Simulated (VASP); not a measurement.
# Y2LuN3 (Pmmm) in VASP: notebook

The runs below take Y2LuN3 through relaxation of cell and atoms, single point, with PBE.

Program: VASP 6.6.1. These are calculated values, not measurements. Logs are shortened: lines on timing, memory, paths and dates and some standing lists are left out, and cuts for length are marked.

### 1 The cell of the first run

Symmetry: Pmmm, No. 47, orthorhombic system. Conventional cell: a = 4.351 Å, b = 5.104 Å, c = 5.351 Å, α = 90.00°, β = 90.00°, γ = 90.00°. Within 2.9 Å of Y (site symmetry mmm) lie 6 N at 2.18 to 2.81 Å and 2 Y at 2.68 Å. Y (site symmetry mmm) has 2 Lu at 2.55 Å and 2 Y at 2.68 Å and 4 N at 3.45 Å within 3.5 Å. Within 3.4 Å of Lu (site symmetry mmm) lie 2 Y at 2.55 Å and 4 N at 2.92 Å. Within 2.6 Å of N (site symmetry 2mm) lie 2 N at 1.99 to 2.36 Å. N (site symmetry mmm) has 2 Y at 2.18 Å and 4 N at 2.74 Å within 2.9 Å.

The cell was generated, and may not be a known phase.

### 2 Relaxation of cell and atoms, PBE

INCAR reads:

```
ALGO = Normal ; EDIFF = 1E-7
EDIFFG = -0.04 ; ENCUT = 600
GGA = PE ; IBRION = 2
ISIF = 3 ; ISMEAR = 0
LASPH = True ; LCHARG = False
LREAL = False ; LWAVE = False
NELM = 100 ; NSW = 90
PREC = Accurate ; SIGMA = 0.1
```

KPOINTS reads:

```
k-points
0
Gamma
  4 4 4
```

POSCAR reads:

```
Y2LuN3
1.0
    4.3511283400      0.0000000000      0.0000000000
    0.0000000000      5.1035555200      0.0000000000
    0.0000000000      0.0000000000      5.3509656000
Y Lu N
2 1 3
Direct
    0.5000000000      0.0000000000      0.0000000000
    0.5000000000      0.0000000000      0.5000000000
    0.5000000000      0.5000000000      0.5000000000
    0.2288667400      0.5000000000      0.0000000000
    0.7711332600      0.5000000000      0.0000000000
    0.0000000000      0.0000000000      0.0000000000
```

Potentials or basis: VASP PAW PBE potentials, release 64 (Y_sv, Lu, N).

Command:

```console
$ cat potpaw_PBE.64/Y_sv/POTCAR potpaw_PBE.64/Lu/POTCAR potpaw_PBE.64/N/POTCAR > POTCAR
$ mpirun -np 1 vasp_std > vasp.out
```

OUTCAR:

```text
EDIFF = 1E-7
   EDIFFG = -0.04
   ENCUT = 600
   GGA = PE
   IBRION = 2
   ISIF = 3
   ISMEAR = 0
   LASPH = True
   LREAL = False
   NELM = 100
   NSW = 90
   PREC = Accurate

 ion  position               nearest neighbor table
   1  0.500  0.000  0.000-   6 2.18   6 2.18   2 2.68   2 2.68   5 2.81   4 2.81   5 2.81   4 2.81
                             3 3.70   3 3.70   3 3.70   3 3.70
   2  0.500  0.000  0.500-   3 2.55   3 2.55   1 2.68   1 2.68
   3  0.500  0.500  0.500-   2 2.55   2 2.55   1 3.70   1 3.70   1 3.70   1 3.70
   4  0.229  0.500  0.000-   1 2.81   1 2.81
   5  0.771  0.500  0.000-   1 2.81   1 2.81
   6  0.000  0.000  0.000-   1 2.18   1 2.18

  LATTYP: Found a simple orthorhombic cell.
 ALAT       =     4.3511283400
 B/A-ratio  =     1.1729269103
 C/A-ratio  =     1.2297880416

  Lattice vectors:

 A1 = (   4.3511283400,   0.0000000000,   0.0000000000)
 A2 = (   0.0000000000,   5.1035555200,   0.0000000000)
 A3 = (   0.0000000000,   0.0000000000,   5.3509656000)

Analysis of symmetry for initial positions (statically):
=====================================================================
 Subroutine PRICEL returns:
 Original cell was already a primitive cell.

 Routine SETGRP: Setting up the symmetry group for a
 simple orthorhombic supercell.

 Subroutine GETGRP returns: Found  8 space group operations
 (whereof  8 operations were pure point group operations)
 out of a pool of  8 trial point group operations.

The static configuration has the point symmetry D_2h.

Analysis of symmetry for dynamics (positions and initial velocities):
=====================================================================
 Subroutine PRICEL returns:
 Original cell was already a primitive cell.

 Routine SETGRP: Setting up the symmetry group for a
 simple orthorhombic supercell.

 Subroutine GETGRP returns: Found  8 space group operations
 (whereof  8 operations were pure point group operations)
 out of a pool of  8 trial point group operations.

The dynamic configuration has the point symmetry D_2h.

 Subroutine INISYM returns: Found  8 space group operations
 (whereof  8 operations are pure point group operations),
 and found     1 'primitive' translations

----------------------------------------------------------------------------------------

                                     Primitive cell

  volume of cell :     118.8247

  direct lattice vectors                    reciprocal lattice vectors
     4.351128340  0.000000000  0.000000000     0.229825443  0.000000000  0.000000000
     0.000000000  5.103555520  0.000000000     0.000000000  0.195941828  0.000000000
     0.000000000  0.000000000  5.350965600     0.000000000  0.000000000  0.186882158

  length of vectors
     4.351128340  5.103555520  5.350965600     0.229825443  0.195941828  0.186882158

  position of ions in fractional coordinates (direct lattice)
     0.500000000  0.000000000  0.000000000
     0.500000000  0.000000000  0.500000000
     0.500000000  0.500000000  0.500000000
     0.228866740  0.500000000  0.000000000
     0.771133260  0.500000000  0.000000000
     0.000000000  0.000000000  0.000000000

  ion indices of the primitive-cell ions
   primitive index   ion index
                 1           1
                 2           2
                 3           3
                 4           4
                 5           5
                 6           6

----------------------------------------------------------------------------------------

 KPOINTS: k-points

Automatic generation of k-mesh.
 Grid dimensions read from file:
 generate k-points for:    4    4    4

 Generating k-lattice:

  Cartesian coordinates                     Fractional coordinates (reciprocal lattice)
     0.057456361  0.000000000  0.000000000     0.250000000  0.000000000  0.000000000
     0.000000000  0.048985457  0.000000000     0.000000000  0.250000000  0.000000000
     0.000000000  0.000000000  0.046720540     0.000000000  0.000000000  0.250000000

  Length of vectors
     0.057456361  0.048985457  0.046720540

  Shift w.r.t. Gamma in fractional coordinates (k-lattice)
     0.000000000  0.000000000  0.000000000

 Subroutine IBZKPT returns following result:
 ===========================================

 Found     27 irreducible k-points:

 Following reciprocal coordinates:
            Coordinates               Weight
  0.000000  0.000000  0.000000      1.000000
  0.250000  0.000000  0.000000      2.000000
  0.500000  0.000000  0.000000      1.000000
  0.000000  0.250000  0.000000      2.000000
  0.250000  0.250000  0.000000      4.000000
  0.500000  0.250000  0.000000      2.000000
[... 16 lines left out ...]
  0.250000  0.250000  0.500000      4.000000
  0.500000  0.250000  0.500000      2.000000
 [... further k-points ...]
   k-points           NKPTS =     27   k-points in BZ     NKDIM =     27   number of bands    NBANDS=     37
   number of dos      NEDOS =    301   number of ions     NIONS =      6
   total plane-waves  NPLWV =  72576
   dimension x,y,z NGX =    36 NGY =   42 NGZ =   48
   dimension x,y,z NGXF=    72 NGYF=   84 NGZF=   96
   ions per type =               2   1   3
   NGX,Y,Z   is equivalent  to a cutoff of  13.75, 13.68, 14.91 a.u.
   NGXF,Y,Z  is equivalent  to a cutoff of  27.51, 27.36, 29.83 a.u.
 SYSTEM =  unknown system
   PREC   = accura    normal or accurate (medium, high low for compatibility)
   ISTART =      0    job   : 0-new  1-cont  2-samecut
   ICHARG =      2    charge: 1-file 2-atom 10-const
   ISPIN  =      1    spin polarized calculation?
   LNONCOLLINEAR =      F non collinear calculations
   LSORBIT =      F    spin-orbit coupling
   LASPH  =      T    aspherical Exc in radial PAW
   ENCUT  =  600.0 eV  44.10 Ry    6.64 a.u.   8.69 10.19 10.69*2*pi/ulx,y,z
   NELM   =    100;   NELMIN=  2; NELMDL= -5     # of ELM steps
   EDIFF  = 0.1E-06   stopping-criterion for ELM
   LREAL  =      F    real-space projection
   EDIFFG = -.4E-01   stopping-criterion for IOM
   NSW    =     90    number of steps for IOM
   IBRION =      2    ionic relax: 0-MD 1-quasi-New 2-CG
   NFREE  =      1    steps in history (QN), initial steepest desc. (CG)
   ISIF   =      3    stress and relaxation
   ISYM   =      2    0-nonsym 1-usesym 2-fastsym
   POTIM  = 0.5000    time-step for ionic-motion
   TEBEG  =    0.0;   TEEND  =   0.0 temperature during run
   PSTRESS=    0.0 pullay stress
   NELECT =      62.0000    total number of electrons
   NUPDOWN=      -1.0000    fix difference up-down
   EMIN   =  10.00;   EMAX   =-10.00  energy-range for DOS
   EFERMI =   0.00;   METHOD = LEGACY
   ISMEAR =     0;   SIGMA  =   0.10  broadening in eV -4-tet -1-fermi 0-gaus
   EFERMI_NEDOS =   21; number of points for ismear=-14 and -15
   IALGO  =     38    algorithm
   IMIX   =      4    mixing-type and parameters
     AMIX     =   0.40;   BMIX     =  1.00
     AMIX_MAG =   1.60;   BMIX_MAG =  1.00
  volume/ion in A,a.u.               =      19.80       133.64
  Fermi-wavevector in a.u.,A,eV,Ry     =   1.317963  2.490588 23.633667  1.737025
  Thomas-Fermi vector in A             =   2.447966
   LORBIT       =      0    0 simple, 1 ext, 2 COOP (PROOUT), +10 PAW based schemes
   GGA     = PE    functional components
   LHFCALC =     F    Hartree Fock is set to
   AEXX    =    0.0000 exact exchange contribution
   IVDW    =     0    specifies the selected vdW correction
   LEPSILON=     F    determine dielectric tensor
   LRPA    =     F    only Hartree local field effects (RPA)
 conjugate gradient relaxation of ions
 non-spin polarized calculation
 Gauss-broadening in eV      SIGMA  =   0.10
  energy-cutoff  :      600.00
  volume of cell :      118.82
 maximum number of plane-waves:      3992
 NGX is ok and might be reduce to    36

--------------------------------------- Ionic step        1  -------------------------------------------

 number of electron      62.0000009 magnetization

 Free energy of the ion-electron system (eV)
  ---------------------------------------------------
  ext. energy  EPLUGINS =         0.00000000
  ---------------------------------------------------
  free energy    TOTEN  =       -31.16745135 eV

  energy without entropy =      -31.12625095  energy(sigma->0) =      -31.14685115

------------------------ aborting loop because EDIFF is reached ----------------------------------------

  FORCE on cell =-STRESS in cart. coord.  units (eV):
  Direction    XX          YY          ZZ          XY          YZ          ZX
  --------------------------------------------------------------------------------------
  -------------------------------------------------------------------------------------
  Total       -6.8700110      8.4167077     -2.5539461      0.0000000      0.0000000      0.0000000
  in kB      -92.6320169    113.4869522    -34.4362147      0.0000000      0.0000000      0.0000000
  external PRESSURE =      -4.5270932 kB  Pullay stress =       0.0000000 kB
[... 67 lines left out ...]
--------------------------------------- Ionic step        3  -------------------------------------------

 number of electron      62.0000009 magnetization

 E-fermi :   4.0938     XC(G=0): -10.2281

 val. band max:        4.0656430070   @ k =   0.5000   0.5000   0.5000
 cond. band min:       4.1296722943   @ k =   0.0000   0.2500   0.5000
 fundamental gap:      0.0640292873
 Fermi energy:         4.0938270361

 k-point     1 :       0.0000    0.0000    0.0000
  band No.  band energies     occupation
      1     -53.0565      2.00000
      2     -38.9723      2.00000
      3     -37.5906      2.00000
      4     -26.3448      2.00000
      5     -23.9606      2.00000
      6     -23.5415      2.00000
[... 949 lines left out ...]
     36       5.8047      0.00000
     37       5.8364      0.00000

 [... further k-points ...]

------------------------ aborting loop because EDIFF is reached ----------------------------------------

  FORCE on cell =-STRESS in cart. coord.  units (eV):
  Direction    XX          YY          ZZ          XY          YZ          ZX
  --------------------------------------------------------------------------------------
  -------------------------------------------------------------------------------------
  Total      163.1883265     -2.1280302     20.0377414      0.0000000      0.0000000      0.0000000
  in kB     2421.6420259    -31.5790192    297.3511506      0.0000000      0.0000000      0.0000000
  external PRESSURE =     895.8047191 kB  Pullay stress =       0.0000000 kB
[... 21 lines left out ...]
  FREE ENERGIE OF THE ION-ELECTRON SYSTEM (eV)
  ---------------------------------------------------
  free  energy   TOTEN  =       -15.5283651943 eV

  energy  without entropy=      -15.5145300443  energy(sigma->0) =      -15.52144762

 E-fermi :   3.3345     XC(G=0): -10.0656

 val. band max:        3.3261048565   @ k =   0.2500   0.0000   0.2500
 cond. band min:       3.3476090628   @ k =   0.2500   0.5000   0.5000
 fundamental gap:      0.0215042063
 Fermi energy:         3.3345420758

 k-point     1 :       0.0000    0.0000    0.0000
  band No.  band energies     occupation
      1     -53.6185      2.00000
      2     -39.6942      2.00000
      3     -37.8779      2.00000
      4     -24.2592      2.00000
      5     -24.2563      2.00000
      6     -24.2443      2.00000
[... 949 lines left out ...]
     36       5.1057      0.00000
     37       5.7115      0.00000

 [... further k-points ...]

[... ionic steps 4 to 28 ...]

--------------------------------------- Ionic step       29  -------------------------------------------

 number of electron      62.0000008 magnetization

------------------------ aborting loop because EDIFF is reached ----------------------------------------
[... 75 lines left out ...]
--------------------------------------- Ionic step       31  -------------------------------------------

 number of electron      62.0000006 magnetization

 Free energy of the ion-electron system (eV)
  ---------------------------------------------------
  ext. energy  EPLUGINS =         0.00000000
  ---------------------------------------------------
  free energy    TOTEN  =       -37.60972406 eV

  energy without entropy =      -37.58364776  energy(sigma->0) =      -37.59668591

 E-fermi :   1.5212     XC(G=0):  -8.5041

 val. band max:        1.5138778855   @ k =   0.2500   0.0000   0.0000
 cond. band min:       1.5285400348   @ k =   0.5000   0.0000   0.2500
 fundamental gap:      0.0146621493
 Fermi energy:         1.5211975277

 k-point     1 :       0.0000    0.0000    0.0000
  band No.  band energies     occupation
      1     -56.0731      2.00000
      2     -41.7171      2.00000
      3     -40.1298      2.00000
      4     -26.7918      2.00000
      5     -26.7173      2.00000
      6     -26.5484      2.00000
[... 949 lines left out ...]
     36       2.6752      0.00000
     37       3.1316      0.00000

 [... further k-points ...]

------------------------ aborting loop because EDIFF is reached ----------------------------------------

  FORCE on cell =-STRESS in cart. coord.  units (eV):
  Direction    XX          YY          ZZ          XY          YZ          ZX
  --------------------------------------------------------------------------------------
  -------------------------------------------------------------------------------------
  Total       -0.1897514      0.0963220      0.0203205      0.0000000      0.0000000      0.0000000
  in kB       -1.8473520      0.9377567      0.1978336      0.0000000      0.0000000      0.0000000
  external PRESSURE =      -0.2372539 kB  Pullay stress =       0.0000000 kB
[... 21 lines left out ...]
  FREE ENERGIE OF THE ION-ELECTRON SYSTEM (eV)
  ---------------------------------------------------
  free  energy   TOTEN  =       -37.6097240608 eV

  energy  without entropy=      -37.5836477583  energy(sigma->0) =      -37.59668591

 reached required accuracy - stopping structural energy minimisation
```

Run time: 42 min. Hardware: 1 thread of Intel Xeon 6975P-C (Granite Rapids), shared host; peak memory 0.37 GiB.

What came out:

```yaml
Free_energy: -37.6097 eV
Relaxed_volume: 27.43 Å³/atom
Relaxed_cell: a = 4.097 Å, b = 6.317 Å, c = 6.358 Å, α = 90.00°, β = 90.00°, γ = 90.00°
Space_group_after_relaxing_to_0.1_Å: Pmmm (No. 47)
Pressure_after_relaxing: 0.0 GPa
Largest_force_after_relaxing: 0.004 eV/Å
Band_gap_on_the_k_mesh: zero (bands 31 and 32 overlap by 1.09 eV)
```

Forces in eV/Å, atoms in the order of the input:
```
Y    0.000  0.000  0.000
Y    0.000  0.000  0.000
Lu   0.000  0.000  0.000
N   -0.004  0.000  0.000
N    0.004  0.000  0.000
N    0.000  0.000  0.000
```

Stress tensor (GPa, compression positive):
```
-0.18  0.00  0.00
 0.00  0.09  0.00
 0.00  0.00  0.02
```

Final structure:
```yaml
crystal:
  lattice:
    - [4.09726, 0.00000, 0.00000]
    - [0.00000, 6.31697, 0.00000]
    - [0.00000, 0.00000, 6.35833]
  atoms:
    - { symbol: Y, position: [0.50000, 0.00000, 0.00000] }
    - { symbol: Y, position: [0.50000, 0.00000, 0.50000] }
    - { symbol: Lu, position: [0.50000, 0.50000, 0.50000] }
    - { symbol: N, position: [0.13761, 0.50000, 0.00000] }
    - { symbol: N, position: [0.86239, 0.50000, 0.00000] }
    - { symbol: N, position: [0.00000, 0.00000, 0.00000] }
```

Levels at points of the mesh, in eV from the Fermi level:
```
           k point  band 29  band 30  band 31  band 32  band 33  band 34
(0.00, 0.00, 0.00)    -0.77    -0.73    -0.17     0.42     0.84     0.89
(0.50, 0.00, 0.00)    -1.86    -0.56    -0.42    -0.37     0.17     0.41
(0.00, 0.50, 0.00)    -0.73    -0.13    -0.01     0.77     0.92     0.99
(0.50, 0.50, 0.00)    -1.23    -0.33    -0.31    -0.13    -0.08     0.46
(0.00, 0.00, 0.50)    -0.07     0.11     0.26     0.54     0.67     0.78
(0.50, 0.00, 0.50)    -1.77    -0.74    -0.34     0.04     0.49     0.79
(0.00, 0.50, 0.50)    -0.17    -0.11     0.72     0.72     0.84     0.86
(0.50, 0.50, 0.50)    -1.24    -0.36    -0.19     0.21     0.31     0.96
```

Caveat: the k points lie up to 0.38 Å⁻¹ apart in the final cell, too coarse for converged energies and pressures of a metal; the volume moved by over 15 % at a fixed basis, so the end points are rough; spin-orbit coupling is left out, which moves the levels of the heavy elements.

### 3 Single point, PBE

This run uses another cell than the first one, of 28.42 Å³/atom.

INCAR reads:

```
  ALGO = Normal
  EDIFF = 1E-6
  ENCUT = 520
  GGA = PE
  ISIF = 2
  ISMEAR = 0
  LASPH = True
  LCHARG = False
  LREAL = False
  LWAVE = False
  NBANDS = 40
  NELM = 60
  PREC = Accurate
  SIGMA = 0.1
```

KPOINTS reads:

```
k-points
0
Gamma
  10 6 6
```

POSCAR reads:

```
Y2LuN3
1.0
    4.0695340264      0.0000000000      0.0000000000
    0.0000000000      6.4246624849      0.0000000000
    0.0000000000      0.0000000000      6.5228535056
Y Lu N
2 1 3
Direct
    0.5000000000      0.0000000000      0.0000000000
    0.5000000000      0.0000000000      0.5000000000
    0.5000000000      0.5000000000      0.5000000000
    0.1369913513      0.5000000000      0.0000000000
    0.8630086487      0.5000000000      0.0000000000
    0.0000000000      0.0000000000      0.0000000000
```

Potentials or basis: VASP PAW PBE potentials, release 64 (Y_sv, Lu, N).

Command:

```console
$ cat potpaw_PBE.64/Y_sv/POTCAR potpaw_PBE.64/Lu/POTCAR potpaw_PBE.64/N/POTCAR > POTCAR
$ mpirun -np 1 vasp_std > vasp.out
```

Run time: 6 min. Hardware: 1 thread of Intel Xeon 6975P-C (Granite Rapids), shared host; peak memory 0.73 GiB.

Results (log left out):

```
Free energy            : -37.5890 eV
Pressure               : 0.4 GPa
Largest force          : 1.456 eV/Å
Band gap on the k mesh : zero (bands 31 and 32 overlap by 0.99 eV)
```

Forces in eV/Å, atoms in the order of the input:
```
Y    0.000  0.000  0.000
Y    0.000  0.000  0.000
Lu   0.000  0.000  0.000
N    1.456  0.000  0.000
N   -1.456  0.000  0.000
N    0.000  0.000  0.000
```

Stress tensor (GPa, compression positive):
```
 1.49  0.00  0.00
 0.00 -0.07  0.00
 0.00  0.00 -0.09
```

Levels at points of the mesh, in eV from the Fermi level:
```csv
k point,band 28,band 29,band 30,band 31,band 32,band 33,band 34,band 35
"(0.00, 0.00, 0.00)",-0.93,-0.81,-0.71,-0.16,0.29,0.73,1.01,1.15
"(0.50, 0.00, 0.00)",-2.15,-2.08,-0.59,-0.33,-0.30,0.12,0.48,0.77
"(0.00, 0.50, 0.00)",-1.51,-0.92,-0.11,-0.03,0.68,0.82,0.91,0.98
"(0.50, 0.50, 0.00)",-2.22,-1.21,-0.40,-0.21,-0.19,-0.10,0.51,1.16
"(0.00, 0.00, 0.50)",-1.06,-0.09,0.05,0.08,0.47,0.47,0.69,1.11
"(0.50, 0.00, 0.50)",-2.11,-2.02,-0.72,-0.25,0.11,0.43,0.66,0.92
"(0.00, 0.50, 0.50)",-1.13,-0.32,-0.27,0.65,0.68,0.75,0.75,1.71
"(0.50, 0.50, 0.50)",-2.18,-1.18,-0.32,-0.23,0.11,0.23,0.88,0.97
```

Caveat: the standard files for N, O and F lose accuracy on very short bonds; spin-orbit coupling is left out, which moves the levels of the heavy elements; forces of over 1 eV/Å act on the atoms, so gaps and moduli don't describe the material at rest.
